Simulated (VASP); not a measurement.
# KTaO3 (Pm-3m) in VASP: further runs

KTaO3 is run at these levels: PBE; tasks: single point, relaxation of cell and atoms.

Everything below comes from runs of VASP 6.6.1. Logs are shortened: lines on timing, memory, paths and dates and some standing lists are left out, and cuts for length are marked.

### 1 The cell of the first run

It takes space group Pm-3m (No. 221, cubic). The conventional cell has a = 3.995 Å, b = 3.995 Å, c = 3.995 Å, α = 90.00°, β = 90.00°, γ = 90.00°. K (site symmetry m-3m) has 12 O at 2.82 Å and 8 Ta at 3.46 Å within 3.7 Å. Within 2.6 Å of Ta (site symmetry m-3m) lie 6 O at 2.00 Å. Within 2.6 Å of O (site symmetry 4/mmm) lie 2 Ta at 2.00 Å.

### 2 Single point, PBE

Contents of INCAR:

```
PREC     = Accurate       # precision mode
ENCUT    = 600            # plane-wave cutoff, eV
EDIFF    = 1E-6           # SCF threshold, eV
ISMEAR   = 0              # smearing method
SIGMA    = 0.1            # smearing width, eV
LREAL    = False          # projectors in reciprocal space
LASPH    = True           # aspherical terms in the spheres
NELM     = 120            # most SCF steps
ALGO     = Normal         # electronic algorithm
ISIF     = 2              # what is computed and relaxed
LWAVE    = False          # write WAVECAR
LCHARG   = True           # write CHGCAR
GGA      = PE             # functional
LELF     = True           # ELF
LVHAR    = True         
NBANDS   = 27             # bands
GGA_COMPAT= False
```

Contents of KPOINTS:

```
regular mesh
0
Gamma
  4 4 4
```

Contents of POSCAR:

```
KTaO3
1.0
    3.9948810000      0.0000000000      0.0000000000
    0.0000000000      3.9948810000      0.0000000000
    0.0000000000      0.0000000000      3.9948810000
K Ta O
1 1 3
Direct
    0.5000000000      0.5000000000      0.5000000000
    0.0000000000      0.0000000000      0.0000000000
    0.0000000000      0.5000000000      0.0000000000
    0.0000000000      0.0000000000      0.5000000000
    0.5000000000      0.0000000000      0.0000000000
```

Potentials or basis: VASP PAW PBE potentials, release 64 (K_sv, Ta_pv, O).

On the command line:

```console
$ cat potpaw_PBE.64/K_sv/POTCAR potpaw_PBE.64/Ta_pv/POTCAR potpaw_PBE.64/O/POTCAR > POTCAR
$ mpirun -np 1 vasp_std > vasp.out
```

OUTCAR:

```text
PREC = Accurate
   ENCUT = 600
   EDIFF = 1E-6
   ISMEAR = 0
   LREAL = False
   LASPH = True
   NELM = 120
   ISIF = 2
   GGA = PE

 ion  position               nearest neighbor table
   1  0.500  0.500  0.500-   3 2.82   4 2.82   5 2.82   3 2.82   5 2.82   4 2.82   5 2.82   5 2.82
                             3 2.82   4 2.82   3 2.82   4 2.82   2 3.46   2 3.46   2 3.46   2 3.46
   2  0.000  0.000  0.000-   3 2.00   4 2.00   5 2.00   4 2.00   3 2.00   5 2.00   1 3.46   1 3.46
                             1 3.46   1 3.46   1 3.46   1 3.46   1 3.46   1 3.46
   3  0.000  0.500  0.000-   2 2.00   2 2.00   1 2.82   1 2.82   1 2.82   1 2.82
   4  0.000  0.000  0.500-   2 2.00   2 2.00   1 2.82   1 2.82   1 2.82   1 2.82
   5  0.500  0.000  0.000-   2 2.00   2 2.00   1 2.82   1 2.82   1 2.82   1 2.82

  LATTYP: Found a simple cubic cell.
 ALAT       =     3.9948810000

  Lattice vectors:

 A1 = (   3.9948810000,   0.0000000000,   0.0000000000)
 A2 = (   0.0000000000,   3.9948810000,   0.0000000000)
 A3 = (   0.0000000000,   0.0000000000,   3.9948810000)

Analysis of symmetry for initial positions (statically):
=====================================================================
 Subroutine PRICEL returns:
 Original cell was already a primitive cell.

 Routine SETGRP: Setting up the symmetry group for a
 simple cubic supercell.

 Subroutine GETGRP returns: Found 48 space group operations
 (whereof 48 operations were pure point group operations)
 out of a pool of 48 trial point group operations.

The static configuration has the point symmetry O_h .

Analysis of symmetry for dynamics (positions and initial velocities):
=====================================================================
 Subroutine PRICEL returns:
 Original cell was already a primitive cell.

 Routine SETGRP: Setting up the symmetry group for a
 simple cubic supercell.

 Subroutine GETGRP returns: Found 48 space group operations
 (whereof 48 operations were pure point group operations)
 out of a pool of 48 trial point group operations.

The dynamic configuration has the point symmetry O_h .

 Subroutine INISYM returns: Found 48 space group operations
 (whereof 48 operations are pure point group operations),
 and found     1 'primitive' translations

----------------------------------------------------------------------------------------

                                     Primitive cell

  volume of cell :      63.7546

  direct lattice vectors                    reciprocal lattice vectors
     3.994881000  0.000000000  0.000000000     0.250320347  0.000000000  0.000000000
     0.000000000  3.994881000  0.000000000     0.000000000  0.250320347  0.000000000
     0.000000000  0.000000000  3.994881000     0.000000000  0.000000000  0.250320347

  length of vectors
     3.994881000  3.994881000  3.994881000     0.250320347  0.250320347  0.250320347

  position of ions in fractional coordinates (direct lattice)
     0.500000000  0.500000000  0.500000000
     0.000000000  0.000000000  0.000000000
     0.000000000  0.500000000  0.000000000
     0.000000000  0.000000000  0.500000000
     0.500000000  0.000000000  0.000000000

  ion indices of the primitive-cell ions
   primitive index   ion index
                 1           1
                 2           2
                 3           3
                 4           4
                 5           5

----------------------------------------------------------------------------------------

 KPOINTS: regular mesh

Automatic generation of k-mesh.
 Grid dimensions read from file:
 generate k-points for:    4    4    4

 Generating k-lattice:

  Cartesian coordinates                     Fractional coordinates (reciprocal lattice)
     0.062580087  0.000000000  0.000000000     0.250000000  0.000000000  0.000000000
     0.000000000  0.062580087  0.000000000     0.000000000  0.250000000  0.000000000
     0.000000000  0.000000000  0.062580087     0.000000000  0.000000000  0.250000000

  Length of vectors
     0.062580087  0.062580087  0.062580087

  Shift w.r.t. Gamma in fractional coordinates (k-lattice)
     0.000000000  0.000000000  0.000000000

 Subroutine IBZKPT returns following result:
 ===========================================

 Found     10 irreducible k-points:

 Following reciprocal coordinates:
            Coordinates               Weight
  0.000000  0.000000  0.000000      1.000000
  0.250000  0.000000  0.000000      6.000000
  0.500000  0.000000  0.000000      3.000000
  0.250000  0.250000  0.000000     12.000000
  0.500000  0.250000  0.000000     12.000000
  0.500000  0.500000  0.000000      3.000000
  0.250000  0.250000  0.250000      8.000000
  0.500000  0.250000  0.250000     12.000000
  0.500000  0.500000  0.250000      6.000000
  0.500000  0.500000  0.500000      1.000000
   k-points           NKPTS =     10   k-points in BZ     NKDIM =     10   number of bands    NBANDS=     27
   number of dos      NEDOS =    301   number of ions     NIONS =      5
   total plane-waves  NPLWV =  32768
   dimension x,y,z NGX =    32 NGY =   32 NGZ =   32
   dimension x,y,z NGXF=    64 NGYF=   64 NGZF=   64
   ions per type =               1   1   3
   NGX,Y,Z   is equivalent  to a cutoff of  13.32, 13.32, 13.32 a.u.
   NGXF,Y,Z  is equivalent  to a cutoff of  26.63, 26.63, 26.63 a.u.
 SYSTEM =  unknown system
   PREC   = accura    normal or accurate (medium, high low for compatibility)
   ISTART =      0    job   : 0-new  1-cont  2-samecut
   ICHARG =      2    charge: 1-file 2-atom 10-const
   ISPIN  =      1    spin polarized calculation?
   LNONCOLLINEAR =      F non collinear calculations
   LSORBIT =      F    spin-orbit coupling
   LASPH  =      T    aspherical Exc in radial PAW
   ENCUT  =  600.0 eV  44.10 Ry    6.64 a.u.   7.98  7.98  7.98*2*pi/ulx,y,z
   NELM   =    120;   NELMIN=  2; NELMDL= -5     # of ELM steps
   EDIFF  = 0.1E-05   stopping-criterion for ELM
   LREAL  =      F    real-space projection
   EDIFFG = 0.1E-04   stopping-criterion for IOM
   NSW    =      0    number of steps for IOM
   IBRION =     -1    ionic relax: 0-MD 1-quasi-New 2-CG
   NFREE  =      0    steps in history (QN), initial steepest desc. (CG)
   ISIF   =      2    stress and relaxation
   ISYM   =      2    0-nonsym 1-usesym 2-fastsym
   POTIM  = 0.5000    time-step for ionic-motion
   TEBEG  =    0.0;   TEEND  =   0.0 temperature during run
   PSTRESS=    0.0 pullay stress
   NELECT =      38.0000    total number of electrons
   NUPDOWN=      -1.0000    fix difference up-down
   EMIN   =  10.00;   EMAX   =-10.00  energy-range for DOS
   EFERMI =   0.00;   METHOD = LEGACY
   ISMEAR =     0;   SIGMA  =   0.10  broadening in eV -4-tet -1-fermi 0-gaus
   EFERMI_NEDOS =   21; number of points for ismear=-14 and -15
   IALGO  =     38    algorithm
   IMIX   =      4    mixing-type and parameters
     AMIX     =   0.40;   BMIX     =  1.00
     AMIX_MAG =   1.60;   BMIX_MAG =  1.00
  volume/ion in A,a.u.               =      12.75        86.05
  Fermi-wavevector in a.u.,A,eV,Ry     =   1.377734  2.603541 25.825929  1.898152
  Thomas-Fermi vector in A             =   2.502861
   LORBIT       =      0    0 simple, 1 ext, 2 COOP (PROOUT), +10 PAW based schemes
   GGA     = PE    functional components
   LHFCALC =     F    Hartree Fock is set to
   AEXX    =    0.0000 exact exchange contribution
   IVDW    =     0    specifies the selected vdW correction
   LEPSILON=     F    determine dielectric tensor
   LRPA    =     F    only Hartree local field effects (RPA)
 non-spin polarized calculation
 Gauss-broadening in eV      SIGMA  =   0.10
  energy-cutoff  :      600.00
  volume of cell :       63.75
 maximum number of plane-waves:      2176
 NGX is ok and might be reduce to    32

 number of electron      37.9999993 magnetization

 Free energy of the ion-electron system (eV)
  ---------------------------------------------------
  ext. energy  EPLUGINS =         0.00000000
  ---------------------------------------------------
  free energy    TOTEN  =       -41.02396919 eV

  energy without entropy =      -41.02396919  energy(sigma->0) =      -41.02396919

 E-fermi :   2.3153     XC(G=0): -10.8480

 val. band max:        1.7731422003   @ k =   0.5000   0.5000   0.5000
 cond. band min:       3.9213389559   @ k =   0.0000   0.0000   0.0000
 fundamental gap:      2.1481967556
 Fermi energy:         2.3153353090

 k-point     1 :       0.0000    0.0000    0.0000
  band No.  band energies     occupation
      1     -32.3988      2.00000
      2     -32.3988      2.00000
      3     -32.3988      2.00000
      4     -25.5560      2.00000
      5     -15.7621      2.00000
      6     -15.0566      2.00000
[... 19 lines left out ...]
     26       9.8342      0.00000
     27       9.8342      0.00000

 k-point     2 :       0.2500    0.0000    0.0000
  band No.  band energies     occupation
      1     -32.4432      2.00000
      2     -32.3972      2.00000
      3     -32.3972      2.00000
      4     -25.5424      2.00000
      5     -15.6607      2.00000
      6     -15.0454      2.00000
[... 19 lines left out ...]
     26      10.5229      0.00000
     27      10.8946      0.00000

 k-point     3 :       0.5000    0.0000    0.0000
  band No.  band energies     occupation
      1     -32.4869      2.00000
      2     -32.3955      2.00000
      3     -32.3955      2.00000
      4     -25.5289      2.00000
      5     -15.6555      2.00000
      6     -15.0341      2.00000
[... 174 lines left out ...]
      1     -32.4806      2.00000
      2     -32.4806      2.00000
      3     -32.4357      2.00000
      4     -25.5074      2.00000
      5     -14.7603      2.00000
      6     -14.1845      2.00000
[... 19 lines left out ...]
     26      12.4429      0.00000
     27      12.7706      0.00000

 k-point    10 :       0.5000    0.5000    0.5000
  band No.  band energies     occupation
      1     -32.4787      2.00000
      2     -32.4787      2.00000
      3     -32.4787      2.00000
      4     -25.4998      2.00000
      5     -14.1415      2.00000
      6     -14.1415      2.00000
[... 19 lines left out ...]
     26      12.6014      0.00000
     27      13.9432      0.00000

------------------------ aborting loop because EDIFF is reached ----------------------------------------

  FORCE on cell =-STRESS in cart. coord.  units (eV):
  Direction    XX          YY          ZZ          XY          YZ          ZX
  --------------------------------------------------------------------------------------
  -------------------------------------------------------------------------------------
  Total        1.9458264      1.9458264      1.9458264      0.0000000      0.0000000     -0.0000000
  in kB       48.8993551     48.8993551     48.8993551      0.0000000      0.0000000     -0.0000000
  external PRESSURE =      48.8993551 kB  Pullay stress =       0.0000000 kB

 VOLUME and BASIS-vectors are now :
 -----------------------------------------------------------------------------
  energy-cutoff  :      600.00
  volume of cell :       63.75
      direct lattice vectors                 reciprocal lattice vectors
     3.994881000  0.000000000  0.000000000     0.250320347  0.000000000  0.000000000
     0.000000000  3.994881000  0.000000000     0.000000000  0.250320347  0.000000000
     0.000000000  0.000000000  3.994881000     0.000000000  0.000000000  0.250320347

 POSITION                                       TOTAL-FORCE (eV/Angst)
 -----------------------------------------------------------------------------------
      1.99744      1.99744      1.99744         0.000000      0.000000      0.000000
      0.00000      0.00000      0.00000         0.000000      0.000000      0.000000
      0.00000      1.99744      0.00000         0.000000      0.000000      0.000000
      0.00000      0.00000      1.99744         0.000000      0.000000      0.000000
      1.99744      0.00000      0.00000         0.000000      0.000000      0.000000
 -----------------------------------------------------------------------------------
    total drift:                                0.000000      0.000000     -0.000000

  FREE ENERGIE OF THE ION-ELECTRON SYSTEM (eV)
  ---------------------------------------------------
  free  energy   TOTEN  =       -41.0239691940 eV

  energy  without entropy=      -41.0239691940  energy(sigma->0) =      -41.02396919
```

Run time: 15 s. Hardware: 1 thread of Intel Xeon 8481C, shared host; peak memory 0.18 GiB.

What came out:

- Free energy: -41.0240 eV
- Pressure: 4.9 GPa
- Band gap on the k mesh: 2.15 eV (least direct gap 2.77 eV)

Levels at points of the mesh, in eV from the valence-band top:
| k point | band 15 | band 16 | band 17 | band 18 | band 19 | band 20 | band 21 | band 22 | band 23 | band 24 |
| --- | --- | --- | --- | --- | --- | --- | --- | --- | --- | --- |
| (0.00, 0.00, 0.00) | -1.05 | -1.05 | -0.62 | -0.62 | -0.62 | 2.15 | 2.15 | 2.15 | 6.58 | 6.69 |
| (0.50, 0.00, 0.00) | -2.32 | -2.13 | -1.50 | -0.85 | -0.85 | 2.30 | 4.97 | 4.97 | 6.72 | 8.40 |
| (0.50, 0.50, 0.00) | -2.81 | -1.66 | -1.43 | -1.43 | -0.04 | 5.01 | 5.01 | 6.28 | 7.59 | 10.07 |
| (0.50, 0.50, 0.50) | -3.89 | -3.89 | 0.00 | 0.00 | 0.00 | 6.42 | 6.42 | 6.42 | 8.90 | 8.90 |

Caveat: the cell stands under pressure; spin-orbit coupling is left out, which moves the levels of the heavy elements.

[end of part 1 of 2]
